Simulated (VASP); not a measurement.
Cs2OsPdI5 (a cell with a defect): single point with PBE

The system is Cs2OsPdI5 (a cell with a defect).

```
CELL_PARAMETERS angstrom
-4.33915 4.33513 4.37388
4.40742 -4.44006 4.54234
4.35325 4.45416 -4.47595
ATOMIC_POSITIONS crystal
Pd 0.96414 0.99912 0.02559
Cs 0.74359 0.25338 0.53369
Cs 0.23793 0.73110 0.49931
I 0.83105 0.80554 0.61603
I 0.79213 0.21041 0.01557
I 0.16207 0.14856 0.38152
I 0.24276 0.78699 0.01841
I 0.34848 0.33266 0.97158
Os 0.67089 0.67276 0.95023
```

- Program: VASP 6.6.1
- Task: single point
- Functional: PBE
- Potentials or basis: VASP PAW PBE potentials, release 64 (Pd, Cs_sv, I, Os)
- Cutoff: 520 eV
- k mesh: 3 × 3 × 3, shifted
- Occupations: fermi-dirac, width 0.1 eV
- Spin: no spin polarisation
- Dipole correction: no
- k mesh for the DOS: 5 × 5 × 5
- Occupations for the DOS: tetrahedron
- Further INCAR settings: ALGO = Normal; EDIFF = 1e-06; NBANDS = 46

```json
{"Valence electrons inside the program's atomic spheres": "Pd 9.92; Cs 6.57, 6.58; I 4.30, 4.34, 4.40, 4.28, 4.23; Os 6.53"}
```

Levels at points of the mesh, in eV from the Fermi level:
| k point | band 32 | band 33 | band 34 | band 35 | band 36 | band 37 | band 38 | band 39 | band 40 | band 41 |
| --- | --- | --- | --- | --- | --- | --- | --- | --- | --- | --- |
| (0.00, 0.00, 0.00) | -0.77 | -0.64 | -0.24 | -0.19 | -0.04 | 0.04 | 0.73 | 1.60 | 3.07 | 3.99 |

Wall time 19 min on 1 thread of Intel(R) Xeon(R) Platinum 8488C (Sapphire Rapids) (shared host), peak memory 1.1 GiB.

Caveat: spin-orbit coupling is left out, which moves the levels of the heavy elements; an odd number of electrons without spin polarisation forces a metal; a magnetic or distorted state may lie lower.
